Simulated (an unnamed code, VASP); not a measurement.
## One calculation of KF, two programs

File POSCAR:

```
KF
1.0
    0.0000000000      2.6160520000      2.6160520000
    2.6160520000      0.0000000000      2.6160520000
    2.6160520000      2.6160520000      0.0000000000
F K
1 1
Direct
    0.5000000000      0.5000000000      0.5000000000
    0.0000000000      0.0000000000      0.0000000000
```

The input INCAR.step1:

```
ALGO = Normal ; EDIFF = 1E-5
ENCUT = 660 ; GGA = PE
GGA_COMPAT = F ; ISMEAR = -1
LASPH = T ; LCHARG = F
LREAL = F ; LWAVE = T
NBANDS = 15 ; NELM = 120
PREC = Accurate ; SIGMA = 0.1
```

Contents of INCAR.step2:

```
ALGO = Normal ; EDIFF = 1E-6
ENCUT = 660 ; GGA_COMPAT = F
ISIF = 2 ; ISMEAR = -1
ISTART = 1 ; LASPH = T
LCHARG = T ; LELF = T
LMIXTAU = T ; LREAL = F
LVHAR = T ; LWAVE = F
METAGGA = R2SCAN ; NBANDS = 15
NELM = 120 ; PREC = Accurate
SIGMA = 0.1
```

File KPOINTS:

```
k-points
0
Gamma
  8 8 8
```

Input for the unnamed code:

```yaml
crystal:
  lattice:
    - [0.0, 2.616052, 2.616052]
    - [2.616052, 0.0, 2.616052]
    - [2.616052, 2.616052, 0.0]
  atoms:
    - { symbol: F, position: [0.5, 0.5, 0.5] }
    - { symbol: K, position: [0.0, 0.0, 0.0] }
  symmetry: { tolerance: 0.0003 }
kpoints:
  mp_grid: { grid: [8, 8, 8], shift: [0, 0, 0] }
  band_path:
    path:
      - [0.0, 0.0, 0.0]
      - [0.5, 0.0, 0.5]
      - [0.625, 0.25, 0.625]
      - [0.375, 0.375, 0.75]
      - [0.0, 0.0, 0.0]
      - [0.5, 0.5, 0.5]
      - [0.5, 0.25, 0.75]
      - [0.5, 0.0, 0.5]
    npoints: 8
magnetization:
  spin_polarized: false
scf:
  occupations: { method: fermi_dirac }
  lower_state_search: "off"
  max_iter: 200
hamiltonian:
  pseudopotentials: { kind: paw }
  xc: r2scan
basis:
  ecutwfc: 500
  fft_grid_basis: typed
output:
  forces: true
  stress: true
  eigenvalues: true
  bader: true
  populations: true
  elf: true
  write_potential: true
  volumetric_format: npy
  dos:
    e_range: [-12, 8]
    de: 0.05
    projected: { site_lists: { F: [F], K: [K] } }
checkpoint:
  read: saved_state
```

Alike in both runs: task single point; functional r2SCAN; k mesh 8 × 8 × 8; no spin polarisation.

|  | VASP | unnamed code |
| --- | --- | --- |
| version | VASP 6.6.1 | unnamed code |
| potentials or method | VASP PAW PBE potentials, release 64 (F, K_sv), cutoff 660 eV | PAW plane waves |
| occupations | fermi-dirac, width 0.1 eV | fermi-dirac |
| valence electrons in the cell | 16 | 16 |

```csv
,VASP,unnamed code,unnamed code less VASP
gap on the k mesh at the Fermi level (eV),7.19,7.18,-0.003
pressure (GPa),1.9,2.0,+0.02
```

VASP's potentials were made for PBE, not for r2SCAN.
